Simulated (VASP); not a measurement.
# Fe2O5 (cubic X2O5 type) (Pn-3m) in VASP: further runs

Fe2O5 (cubic X2O5 type) is run at these levels: PBE; tasks: single point.

Everything below comes from runs of VASP 6.6.1. Logs are shortened: lines on timing, memory, paths and dates and some standing lists are left out, and cuts for length are marked.

**1. The cell of the first run**

The structure is cubic, space group Pn-3m (No. 224). Conventional cell: a = 4.877 Å, b = 4.877 Å, c = 4.877 Å, α = 90.00°, β = 90.00°, γ = 90.00°. Within 2.8 Å of Fe (site symmetry -3m) lie 12 O at 2.11 to 2.44 Å. Within 2.8 Å of O (site symmetry -3m) lie 6 O at 2.11 Å and 6 Fe at 2.44 Å. O (site symmetry -42m) has 4 Fe at 2.11 Å and 8 O at 2.11 to 2.44 Å within 2.8 Å.

**2. Single point, PBE**

Contents of INCAR:

```
SYSTEM = Fe2O5
  PREC = Accurate
  ENCUT = 520
  EDIFF = 1E-7
  ISMEAR = -1
  SIGMA = 0.06122561905347299
  LREAL = .False.
  LASPH = .True.
  NELM = 100
  ALGO = Normal
  ISIF = 2
  LWAVE = .False.
  LCHARG = .False.
  GGA = PE
  NBANDS = 59
```

Contents of KPOINTS:

```
regular mesh
0
Gamma
  11 11 11
  0 0 0
```

Contents of POSCAR:

```
Fe2O5
1.0
    4.8770751343      0.0000000000      0.0000000000
    0.0000000000      4.8770751343      0.0000000000
    0.0000000000      0.0000000000      4.8770751343
Fe O
4 10
Direct
    0.0000000000      0.0000000000      0.0000000000
    0.5000000000      0.5000000000      0.0000000000
    0.5000000000      0.0000000000      0.5000000000
    0.0000000000      0.5000000000      0.5000000000
    0.5000000000      0.0000000000      0.0000000000
    0.0000000000      0.5000000000      0.0000000000
    0.0000000000      0.0000000000      0.5000000000
    0.5000000000      0.5000000000      0.5000000000
    0.7500000000      0.7500000000      0.2500000000
    0.7500000000      0.2500000000      0.7500000000
    0.2500000000      0.7500000000      0.7500000000
    0.7500000000      0.2500000000      0.2500000000
    0.2500000000      0.7500000000      0.2500000000
    0.2500000000      0.2500000000      0.7500000000
```

Potentials or basis: VASP PAW PBE potentials, release 64 (Fe, O).

Started as:

```bash
$ cat potpaw_PBE.64/Fe/POTCAR potpaw_PBE.64/O/POTCAR > POTCAR
$ mpirun -np 1 vasp_std > vasp.out
```

OUTCAR:

```text
SYSTEM = Fe2O5
   PREC = Accurate
   ENCUT = 520
   EDIFF = 1E-7
   ISMEAR = -1
   LREAL = .False.
   LASPH = .True.
   NELM = 100
   ISIF = 2
   GGA = PE

 ion  position               nearest neighbor table
   1  0.000  0.000  0.000-   9 2.11  10 2.11  11 2.11  12 2.11  13 2.11  14 2.11   5 2.44   6 2.44
                             7 2.44   7 2.44   6 2.44   5 2.44
   2  0.500  0.500  0.000-   9 2.11  10 2.11  11 2.11  12 2.11  13 2.11  14 2.11   5 2.44   6 2.44
                             8 2.44   8 2.44   5 2.44   6 2.44
   3  0.500  0.000  0.500-   9 2.11  10 2.11  11 2.11  12 2.11  13 2.11  14 2.11   5 2.44   7 2.44
                             8 2.44   5 2.44   8 2.44   7 2.44
   4  0.000  0.500  0.500-   9 2.11  10 2.11  11 2.11  12 2.11  13 2.11  14 2.11   6 2.44   7 2.44
                             8 2.44   6 2.44   7 2.44   8 2.44
   5  0.500  0.000  0.000-   1 2.44   2 2.44   3 2.44   3 2.44   2 2.44   1 2.44
   6  0.000  0.500  0.000-   1 2.44   2 2.44   4 2.44   4 2.44   1 2.44   2 2.44
   7  0.000  0.000  0.500-   1 2.44   3 2.44   4 2.44   1 2.44   4 2.44   3 2.44
   8  0.500  0.500  0.500-   2 2.44   3 2.44   4 2.44   2 2.44   3 2.44   4 2.44
   9  0.750  0.750  0.250-   1 2.11   2 2.11   3 2.11   4 2.11
  10  0.750  0.250  0.750-   1 2.11   2 2.11   3 2.11   4 2.11
  11  0.250  0.750  0.750-   1 2.11   2 2.11   3 2.11   4 2.11
  12  0.750  0.250  0.250-   1 2.11   2 2.11   3 2.11   4 2.11
  13  0.250  0.750  0.250-   1 2.11   2 2.11   3 2.11   4 2.11
  14  0.250  0.250  0.750-   1 2.11   2 2.11   3 2.11   4 2.11

  LATTYP: Found a simple cubic cell.
 ALAT       =     4.8770751343

  Lattice vectors:

 A1 = (   4.8770751343,   0.0000000000,   0.0000000000)
 A2 = (   0.0000000000,   4.8770751343,   0.0000000000)
 A3 = (   0.0000000000,   0.0000000000,   4.8770751343)

Analysis of symmetry for initial positions (statically):
=====================================================================
 Subroutine PRICEL returns:
 Original cell was already a primitive cell.

 Routine SETGRP: Setting up the symmetry group for a
 simple cubic supercell.

 Subroutine GETGRP returns: Found 48 space group operations
 (whereof 12 operations were pure point group operations)
 out of a pool of 48 trial point group operations.

The static configuration has the point symmetry D_3d.
 The point group associated with its full space group is O_h .

Analysis of symmetry for dynamics (positions and initial velocities):
=====================================================================
 Subroutine PRICEL returns:
 Original cell was already a primitive cell.

 Routine SETGRP: Setting up the symmetry group for a
 simple cubic supercell.

 Subroutine GETGRP returns: Found 48 space group operations
 (whereof 12 operations were pure point group operations)
 out of a pool of 48 trial point group operations.

The dynamic configuration has the point symmetry D_3d.
 The point group associated with its full space group is O_h .

 Subroutine INISYM returns: Found 48 space group operations
 (whereof 12 operations are pure point group operations),
 and found     1 'primitive' translations

----------------------------------------------------------------------------------------

                                     Primitive cell

  volume of cell :     116.0054

  direct lattice vectors                    reciprocal lattice vectors
     4.877075134  0.000000000  0.000000000     0.205040926  0.000000000  0.000000000
     0.000000000  4.877075134  0.000000000     0.000000000  0.205040926  0.000000000
     0.000000000  0.000000000  4.877075134     0.000000000  0.000000000  0.205040926

  length of vectors
     4.877075134  4.877075134  4.877075134     0.205040926  0.205040926  0.205040926

  position of ions in fractional coordinates (direct lattice)
     0.000000000  0.000000000  0.000000000
     0.500000000  0.500000000  0.000000000
     0.500000000  0.000000000  0.500000000
     0.000000000  0.500000000  0.500000000
     0.500000000  0.000000000  0.000000000
     0.000000000  0.500000000  0.000000000
     0.000000000  0.000000000  0.500000000
     0.500000000  0.500000000  0.500000000
     0.750000000  0.750000000  0.250000000
     0.750000000  0.250000000  0.750000000
[... 33 lines left out ...]
     0.018640084  0.000000000  0.000000000     0.090909091  0.000000000  0.000000000
     0.000000000  0.018640084  0.000000000     0.000000000  0.090909091  0.000000000
     0.000000000  0.000000000  0.018640084     0.000000000  0.000000000  0.090909091

  Length of vectors
     0.018640084  0.018640084  0.018640084

  Shift w.r.t. Gamma in fractional coordinates (k-lattice)
     0.000000000  0.000000000  0.000000000

 Subroutine IBZKPT returns following result:
 ===========================================

 Found     56 irreducible k-points:

 Following reciprocal coordinates:
            Coordinates               Weight
  0.000000  0.000000  0.000000      1.000000
  0.090909  0.000000  0.000000      6.000000
  0.181818  0.000000  0.000000      6.000000
  0.272727  0.000000  0.000000      6.000000
  0.363636  0.000000  0.000000      6.000000
  0.454545  0.000000  0.000000      6.000000
[... 16 lines left out ...]
  0.181818  0.090909  0.090909     24.000000
  0.272727  0.090909  0.090909     24.000000
 [... further k-points ...]
   k-points           NKPTS =     56   k-points in BZ     NKDIM =     56   number of bands    NBANDS=     59
   number of dos      NEDOS =    301   number of ions     NIONS =     14
   total plane-waves  NPLWV =  46656
   dimension x,y,z NGX =    36 NGY =   36 NGZ =   36
   dimension x,y,z NGXF=    72 NGYF=   72 NGZF=   72
   ions per type =               4  10
   NGX,Y,Z   is equivalent  to a cutoff of  12.27, 12.27, 12.27 a.u.
   NGXF,Y,Z  is equivalent  to a cutoff of  24.54, 24.54, 24.54 a.u.
 SYSTEM =  Fe2O5
   PREC   = accura    normal or accurate (medium, high low for compatibility)
   ISTART =      0    job   : 0-new  1-cont  2-samecut
   ICHARG =      2    charge: 1-file 2-atom 10-const
   ISPIN  =      1    spin polarized calculation?
   LNONCOLLINEAR =      F non collinear calculations
   LSORBIT =      F    spin-orbit coupling
   LASPH  =      T    aspherical Exc in radial PAW
   ENCUT  =  520.0 eV  38.22 Ry    6.18 a.u.   9.07  9.07  9.07*2*pi/ulx,y,z
   NELM   =    100;   NELMIN=  2; NELMDL= -5     # of ELM steps
   EDIFF  = 0.1E-06   stopping-criterion for ELM
   LREAL  =      F    real-space projection
   EDIFFG = 0.1E-05   stopping-criterion for IOM
   NSW    =      0    number of steps for IOM
   IBRION =     -1    ionic relax: 0-MD 1-quasi-New 2-CG
   NFREE  =      0    steps in history (QN), initial steepest desc. (CG)
   ISIF   =      2    stress and relaxation
   ISYM   =      2    0-nonsym 1-usesym 2-fastsym
   POTIM  = 0.5000    time-step for ionic-motion
   TEBEG  =    0.0;   TEEND  =   0.0 temperature during run
   PSTRESS=    0.0 pullay stress
   NELECT =      92.0000    total number of electrons
   NUPDOWN=      -1.0000    fix difference up-down
   EMIN   =  10.00;   EMAX   =-10.00  energy-range for DOS
   EFERMI =   0.00;   METHOD = LEGACY
   ISMEAR =    -1;   SIGMA  =   0.06  broadening in eV -4-tet -1-fermi 0-gaus
   EFERMI_NEDOS =   21; number of points for ismear=-14 and -15
   IALGO  =     38    algorithm
   IMIX   =      4    mixing-type and parameters
     AMIX     =   0.40;   BMIX     =  1.00
     AMIX_MAG =   1.60;   BMIX_MAG =  1.00
  volume/ion in A,a.u.               =       8.29        55.92
  Fermi-wavevector in a.u.,A,eV,Ry     =   1.515344  2.863586 31.242629  2.296268
  Thomas-Fermi vector in A             =   2.624881
   LORBIT       =      0    0 simple, 1 ext, 2 COOP (PROOUT), +10 PAW based schemes
   GGA     = PE    functional components
   LHFCALC =     F    Hartree Fock is set to
   AEXX    =    0.0000 exact exchange contribution
   IVDW    =     0    specifies the selected vdW correction
   LEPSILON=     F    determine dielectric tensor
   LRPA    =     F    only Hartree local field effects (RPA)
 non-spin polarized calculation
  energy-cutoff  :      520.00
  volume of cell :      116.01
 maximum number of plane-waves:      3136
   NGX = 19   NGY = 19   NGZ = 19

 number of electron      91.9999913 magnetization

 Free energy of the ion-electron system (eV)
  ---------------------------------------------------
  ext. energy  EPLUGINS =         0.00000000
  ---------------------------------------------------
  free energy    TOTEN  =       -73.52234021 eV

  energy without entropy =      -73.27193204  energy(sigma->0) =      -73.39713612

 E-fermi :   4.9264     XC(G=0): -12.6834

 val. band max:        4.9238563847   @ k =   0.1818   0.0000   0.0000
 cond. band min:       4.9301490757   @ k =   0.3636   0.1818   0.0909
 fundamental gap:      0.0062926910
 Fermi energy:         4.9263654838

 k-point     1 :       0.0000    0.0000    0.0000
  band No.  band energies     occupation
      1     -16.6458      2.00000
      2     -14.1153      2.00000
      3     -14.1153      2.00000
      4     -13.2691      2.00000
      5     -13.2691      2.00000
      6     -13.2691      2.00000
[... 1453 lines left out ...]
     57       6.3947      0.00000
     58       6.4591      0.00000

 [... further k-points ...]

 [bands above 58 left out]

------------------------ aborting loop because EDIFF is reached ----------------------------------------

  FORCE on cell =-STRESS in cart. coord.  units (eV):
  Direction    XX          YY          ZZ          XY          YZ          ZX
  --------------------------------------------------------------------------------------
  -------------------------------------------------------------------------------------
  Total        0.1516025      0.1516025      0.1516025      0.0000000     -0.0000000     -0.0000000
  in kB        2.0938171      2.0938171      2.0938171      0.0000000     -0.0000000     -0.0000000
  external PRESSURE =       2.0938171 kB  Pullay stress =       0.0000000 kB

 VOLUME and BASIS-vectors are now :
 -----------------------------------------------------------------------------
  energy-cutoff  :      520.00
  volume of cell :      116.01
      direct lattice vectors                 reciprocal lattice vectors
     4.877075134  0.000000000  0.000000000     0.205040926  0.000000000  0.000000000
     0.000000000  4.877075134  0.000000000     0.000000000  0.205040926  0.000000000
     0.000000000  0.000000000  4.877075134     0.000000000  0.000000000  0.205040926

 POSITION                                       TOTAL-FORCE (eV/Angst)
 -----------------------------------------------------------------------------------
      0.00000      0.00000      0.00000        -0.000000     -0.000000      0.000000
      2.43854      2.43854      0.00000        -0.000000     -0.000000      0.000000
      2.43854      0.00000      2.43854        -0.000000     -0.000000      0.000000
      0.00000      2.43854      2.43854        -0.000000     -0.000000      0.000000
      2.43854      0.00000      0.00000        -0.000000     -0.000000      0.000000
      0.00000      2.43854      0.00000        -0.000000     -0.000000      0.000000
      0.00000      0.00000      2.43854        -0.000000     -0.000000      0.000000
      2.43854      2.43854      2.43854        -0.000000     -0.000000      0.000000
      3.65781      3.65781      1.21927         0.000000      0.000000     -0.000000
      3.65781      1.21927      3.65781         0.000000     -0.000000      0.000000
      1.21927      3.65781      3.65781         0.000000      0.000000      0.000000
      3.65781      1.21927      1.21927        -0.000000      0.000000     -0.000000
      1.21927      3.65781      1.21927        -0.000000     -0.000000     -0.000000
      1.21927      1.21927      3.65781         0.000000     -0.000000     -0.000000
 -----------------------------------------------------------------------------------
    total drift:                                0.000000      0.000000      0.000000

  FREE ENERGIE OF THE ION-ELECTRON SYSTEM (eV)
  ---------------------------------------------------
  free  energy   TOTEN  =       -73.5223402068 eV

  energy  without entropy=      -73.2719320376  energy(sigma->0) =      -73.39713612
```

Run time: 4.4 min. Hardware: 1 thread of Intel Xeon 6975P-C (Granite Rapids), shared host; peak memory 0.38 GiB.

Results:

| Item | Value |
| --- | --- |
| Free energy | -73.5223 eV |
| Pressure | 0.2 GPa |
| Band gap on the k mesh | zero (bands 46 and 47 overlap by 0.72 eV) |

Caveat: the run has no spin polarisation; semilocal functionals often make such compounds metallic where correlation or magnetic order opens a gap, which also shifts bond lengths. Spin polarisation is off, so any magnetic state and its effect on volume and gap are missing.

**3. Single point, PBE**

This run uses another cell than the first one, of 8.45 Å³/atom.

Contents of INCAR:

```
SYSTEM = Fe2O5
PREC = Accurate ; ENCUT = 520
EDIFF = 1E-7 ; ISMEAR = -1
SIGMA = 0.06122561905347299 ; LREAL = .False.
LASPH = .True. ; NELM = 80
ALGO = Normal ; ISIF = 2
LWAVE = .False. ; LCHARG = .True.
GGA = PE ; LELF = .True.
LVHAR = .True. ; NBANDS = 59
```

KPOINTS is that of step 2.

Changes to POSCAR since step 2:

```diff
@@ -2,5 +2,5 @@
 1.0
-    4.8770751343      0.0000000000      0.0000000000
-    0.0000000000      4.8770751343      0.0000000000
-    0.0000000000      0.0000000000      4.8770751343
+    4.9093745864      0.0000000000      0.0000000000
+    0.0000000000      4.9093745864      0.0000000000
+    0.0000000000      0.0000000000      4.9093745864
 Fe O
```

Potentials or basis: VASP PAW PBE potentials, release 64 (Fe, O).

Started as:

```bash
$ cat potpaw_PBE.64/Fe/POTCAR potpaw_PBE.64/O/POTCAR > POTCAR
$ mpirun -np 1 vasp_std > vasp.out
```

Wall time 6 min (1 thread of Intel Xeon 6975P-C (Granite Rapids), shared host); peak memory 0.41 GiB.

It converged, with:

```
Free energy            : -73.5009 eV
Pressure               : -3.8 GPa
Band gap on the k mesh : zero (bands 46 and 47 overlap by 0.69 eV)
```

Levels at points of the mesh, in eV from the Fermi level:
| k point | band 44 | band 45 | band 46 | band 47 | band 48 | band 49 | band 50 | band 51 |
| --- | --- | --- | --- | --- | --- | --- | --- | --- |
| (0.00, 0.00, 0.00) | -0.24 | -0.24 | -0.16 | -0.16 | -0.16 | 0.14 | 0.14 | 0.14 |

Caveat: the cell stands under tension; the run has no spin polarisation; semilocal functionals often make such compounds metallic where correlation or magnetic order opens a gap, which also shifts bond lengths.
